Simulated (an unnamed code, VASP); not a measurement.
**One calculation of Al4N5, two programs**

Contents of INCAR:

```
PREC     = Accurate       # precision mode
ENCUT    = 520            # plane-wave cutoff, eV
EDIFF    = 1E-6           # SCF threshold, eV
ISMEAR   = 0              # smearing method
SIGMA    = 0.05           # smearing width, eV
LREAL    = Auto         
LASPH    = T              # aspherical terms in the spheres
NELM     = 80             # most SCF steps
ALGO     = Normal         # electronic algorithm
ISIF     = 2              # what is computed and relaxed
LWAVE    = F              # write WAVECAR
LCHARG   = T              # write CHGCAR
LDIPOL   = T            
IDIPOL   = 3            
DIPOL    = 0.5 0.5 0.291
GGA      = PE             # functional
IVDW     = 12             # dispersion correction
LELF     = T              # ELF
LVHAR    = T            
LVACPOTAV= T            
NBANDS   = 52             # bands
```

File KPOINTS:

```
Automatic mesh
0
Gamma
  5 6 1
```

Contents of POSCAR:

```
Al4N5
1.0
    6.2178777932      0.0000000000      0.0000000000
    0.0000000000      4.9778062151      0.0000000000
    0.0000000000      0.0000000000     22.0612415661
Al N
8 10
Direct
    0.0000000000      0.9984444684      0.1813134582
    0.5000000000      0.9984444684      0.1813134582
    0.2500000000      0.4984444684      0.2219944576
    0.7500000000      0.4984444684      0.2219944576
    0.2500000000      0.9927115344      0.3083994001
    0.7500000000      0.9927115344      0.3083994001
    0.0000000000      0.4640676885      0.3340308200
    0.5000000000      0.4640676885      0.3340308200
    0.0000000000      0.6165555316      0.1813134582
    0.5000000000      0.6165555316      0.1813134582
    0.2500000000      0.1165555316      0.2219944576
    0.7500000000      0.1165555316      0.2219944576
    0.2500000000      0.6144481599      0.3071137031
    0.7500000000      0.6144481599      0.3071137031
    0.0000000000      0.1109285761      0.3427387141
    0.5000000000      0.1109285761      0.3427387141
    0.1250000000      0.8609285761      0.4968551536
    0.1250000000      0.8609285761      0.5467163546
```

Input for the unnamed code:

```yaml
crystal:
  lattice:
    - [6.2178777932, 0.0, 0.0]
    - [0.0, 4.9778062151, 0.0]
    - [0.0, 0.0, 22.0612415661]
  atoms:
    - { symbol: Al, position: [0.0, 0.9984444684, 0.1813134582] }
    - { symbol: Al, position: [0.5, 0.9984444684, 0.1813134582] }
    - { symbol: "N", position: [0.0, 0.6165555316, 0.1813134582] }
    - { symbol: "N", position: [0.5, 0.6165555316, 0.1813134582] }
    - { symbol: Al, position: [0.25, 0.4984444684, 0.2219944576] }
    - { symbol: Al, position: [0.75, 0.4984444684, 0.2219944576] }
    - { symbol: "N", position: [0.25, 0.1165555316, 0.2219944576] }
    - { symbol: "N", position: [0.75, 0.1165555316, 0.2219944576] }
    - { symbol: Al, position: [0.25, 0.9927115344, 0.3083994001] }
    - { symbol: Al, position: [0.75, 0.9927115344, 0.3083994001] }
    - { symbol: "N", position: [0.25, 0.6144481599, 0.3071137031] }
    - { symbol: "N", position: [0.75, 0.6144481599, 0.3071137031] }
    - { symbol: Al, position: [0.0, 0.4640676885, 0.33403082] }
    - { symbol: Al, position: [0.5, 0.4640676885, 0.33403082] }
    - { symbol: "N", position: [0.0, 0.1109285761, 0.3427387141] }
    - { symbol: "N", position: [0.5, 0.1109285761, 0.3427387141] }
    - { symbol: "N", position: [0.125, 0.8609285761, 0.4968551536] }
    - { symbol: "N", position: [0.125, 0.8609285761, 0.5467163546] }
basis:
  ecutwfc: 420
kpoints:
  mp_grid: { grid: [5, 6, 1] }
hamiltonian:
  xc: pbe
  pseudopotentials: { kind: paw, paw: { folder: soft_1 } }
  dispersion: d3bj
scf:
  occupations: { method: gaussian, width: 0.05 }
output:
  forces: true
  eigenvalues: true
efield:
  axis: 3
  dipole_correction: true
  ramp_width: 0.04
```

Alike in both runs: task single point; functional PBE; dispersion D3(BJ); k mesh 5 × 6 × 1; occupations gaussian, width 0.05 eV; no spin polarisation.

|  | VASP | unnamed code |
| --- | --- | --- |
| version | VASP 6.6.1 | unnamed code |
| potentials or method | VASP PAW PBE potentials, release 64 (Al, N) | scalar-relativistic, plane waves, PAW |
| plane-wave cutoff (eV) | 520 | 420 |
| valence electrons in the cell | 74 | 74 |

The unnamed code gave:

```
gap on the k mesh at the Fermi level (eV) : 1.44
least direct gap on the mesh (eV)         : 1.45
rms of the force components (eV/Å)        : 0.710
```

Question: Estimate VASP's values.

Answer: gap on the k mesh at the Fermi level (eV): 1.43; least direct gap on the mesh (eV): 1.45; rms of the force components (eV/Å): 0.818.

Noted on VASP's run: the standard files for N, O and F lose accuracy on very short bonds.

Cost of the runs:

|  | unnamed code | VASP |
| --- | --- | --- |
| wall time | 184 s | not given |
| run on | 1 thread | 1 core |
| processor | Arm Neoverse N1 | Intel Xeon Platinum 8375C (Ice Lake) |
| launch command | `dft run input.yaml --threads 1 --pin off --max-ram 3072MiB --backend cpu --events-out ev --progress --plain --runs-dir out` | `mpirun -np 1 vasp_std > vasp.out` |

Each run was timed once on a host shared with other jobs, which can slow it. A time includes anything else that the run computed. The unnamed code was a development build. These times show the scale of the cost.
